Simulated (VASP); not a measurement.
# Ca2Al2O3: relaxation of cell and atoms with PBE

Crystal: Ca2Al2O3.

```
Ca Al O
1.0
    -3.69999    3.69999    3.69999
     3.69999   -3.69999    3.69999
     3.69999    3.69999   -3.69999
Ca Al O
4 4 6
Direct
  0.00289 0.50000 0.00000
  0.00000 0.00289 0.50000
  0.50000 0.00000 0.00289
  0.49711 0.49711 0.49711
  0.50000 0.00000 0.49941
  0.49941 0.50000 0.00000
  0.00000 0.49941 0.50000
  0.00059 0.00059 0.00059
  0.52572 0.75000 0.27572
  0.25000 0.22428 0.97428
  0.75000 0.27572 0.52572
  0.97428 0.25000 0.22428
  0.22428 0.97428 0.25000
  0.27572 0.52572 0.75000
```

```
Program                : VASP 6.6.1
Task                   : relaxation of cell and atoms
Functional             : PBE
Potentials or basis    : VASP PAW PBE potentials, release 64 (Ca_sv, Al, O)
Cutoff                 : 600 eV
k mesh                 : 6 × 6 × 6
Occupations            : gaussian, width 0.1 eV
Spin                   : no spin polarisation
Dipole correction      : no
Further INCAR settings : ALGO = Normal; EDIFF = 1e-06; IBRION = 2; EDIFFG = -0.01; NSW = 100; ISIF = 3
```

```yaml
Relaxed_volume: 14.53 Å³/atom
Relaxed_cell: a = 6.417 Å, b = 6.417 Å, c = 6.417 Å, α = 109.47°, β = 109.47°, γ = 109.47°
Space_group_after_relaxing_to_0.1_Å: I2_13 (No. 199)
Energy_gained_by_relaxing: 0.2 meV/atom
Ionic_steps: 7
Pressure_after_relaxing: 0.0 GPa
Largest_force_after_relaxing: 0.005 eV/Å
Band_gap_on_the_k_mesh: zero (bands 44 and 45 overlap by 0.18 eV)
```

Forces on the atoms (eV/Å):
```
Ca  -0.001  0.001  0.001
Ca   0.001 -0.001  0.001
Ca   0.001  0.001 -0.001
Ca  -0.001 -0.001 -0.001
Al  -0.003 -0.003  0.003
Al   0.003 -0.003 -0.003
Al  -0.003  0.003 -0.003
Al   0.003  0.003  0.003
O    0.000 -0.004  0.000
O    0.004  0.000  0.000
O   -0.004  0.000  0.000
O    0.000  0.004  0.000
O    0.000  0.000  0.004
O    0.000  0.000 -0.004
```

Step by step:
| step | energy change (eV) | largest force (eV/Å) | pressure (GPa) | volume (Å³) |
| --- | --- | --- | --- | --- |
| 1 | 0.0000 | 0.0443 | 0.23 | 202.61 |
| 2 | -0.0007 | 0.0357 | -0.08 | 203.22 |
| 3 | -0.0007 | 0.0338 | -0.07 | 203.19 |
| 4 | -0.0012 | 0.0276 | -0.06 | 203.27 |
| 5 | -0.0020 | 0.0223 | -0.05 | 203.48 |
| 6 | -0.0020 | 0.0211 | -0.04 | 203.54 |
| 7 | -0.0022 | 0.0052 | 0.03 | 203.37 |

Final structure:
```
Ca Al O
1.0
    -3.70463    3.70463    3.70463
     3.70463   -3.70463    3.70463
     3.70463    3.70463   -3.70463
Ca Al O
4 4 6
Direct
  0.00038 0.50000 0.00000
  0.00000 0.00038 0.50000
  0.50000 0.00000 0.00038
  0.49962 0.49962 0.49962
  0.50000 0.00000 0.49855
  0.49855 0.50000 0.00000
  0.00000 0.49855 0.50000
  0.00145 0.00145 0.00145
  0.52659 0.75000 0.27659
  0.25000 0.22341 0.97341
  0.75000 0.27659 0.52659
  0.97341 0.25000 0.22341
  0.22341 0.97341 0.25000
  0.27659 0.52659 0.75000
```

Levels at points of the mesh, in eV from the Fermi level:
```
           k point  band 40  band 41  band 42  band 43  band 44  band 45  band 46  band 47  band 48  band 49
(0.00, 0.00, 0.00)    -4.34    -4.16    -1.22    -1.22    -1.22    -0.05    -0.05     2.54     2.54     2.87
(0.50, 0.00, 0.00)    -4.55    -2.57    -2.56    -1.77    -0.94     0.63     0.80     1.86     1.89     1.96
(0.50, 0.50, 0.50)    -4.66    -2.41    -2.41    -2.41     0.12     0.12     0.12     1.65     2.07     2.07
```

Wall time 10 min on 1 thread of Intel(R) Xeon(R) 6975P-C (Granite Rapids) (shared host), peak memory 0.53 GiB.
